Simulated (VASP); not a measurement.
Runs of VASP 6.6.1 on Rh. The structure is that of space group Fd-3m (No. 227), or close to it. The cells are those of the table. This isn't the form of Rh at room conditions, which is fcc.

```tsv
task	cell	cutoff (eV)	gap on the mesh (eV)	pressure (GPa)
single point	a = 3.963 Å, angles 60.0°, 2 atoms	520	none	(a)
electric field gradients	a = 3.866 Å, angles 60.0°, 2 atoms	520	none	3.7
electric field gradients	a = 3.931 Å, angles 60.0°, 2 atoms	520	none	-2.8
single point	a = 3.866 Å, angles 60.0°, 2 atoms	520	none	3.7
single point	a = 3.899 Å, angles 60.0°, 2 atoms	520	none	0.1
relaxation of cell and atoms	relaxed from a = 4.093 Å, angles 60.0°, 2 atoms	600	none	0.0
electric field gradients	a = 3.899 Å, angles 60.0°, 2 atoms	520	none	0.1
electric field gradients	a = 3.833 Å, angles 60.0°, 2 atoms	520	none	7.7
```

Alike in all rows: level PBE; potentials or basis VASP PAW PBE potentials, release 64 (Rh_pv); no spin polarisation; k mesh 11 × 11 × 11; smearing fermi-dirac 0.08 eV.

Question: Estimate the missing entries.

Answer: (a) -5.4.

Caveats: the cell stands under pressure (at least some runs); the cell stands under tension (at least some runs).

A k mesh can miss the band edges, and the runs leave out spin-orbit coupling on Rh.

A gap of «none» marks levels without a gap at the run's occupations.

Run times: 8 timed runs behind this (inputs of 2 atoms) took 58 s to 6.6 min of wall time each (median 84 s), on one MPI rank of AMD EPYC 7R13. For example: PBE single point (3 runs), 58 to 86 s each; PBE cell relaxation, 6.6 min. Launch command: `mpirun -np 1 vasp_std > vasp.out`. Each time covers all that its run computed. The hosts were shared, so the times are rough.
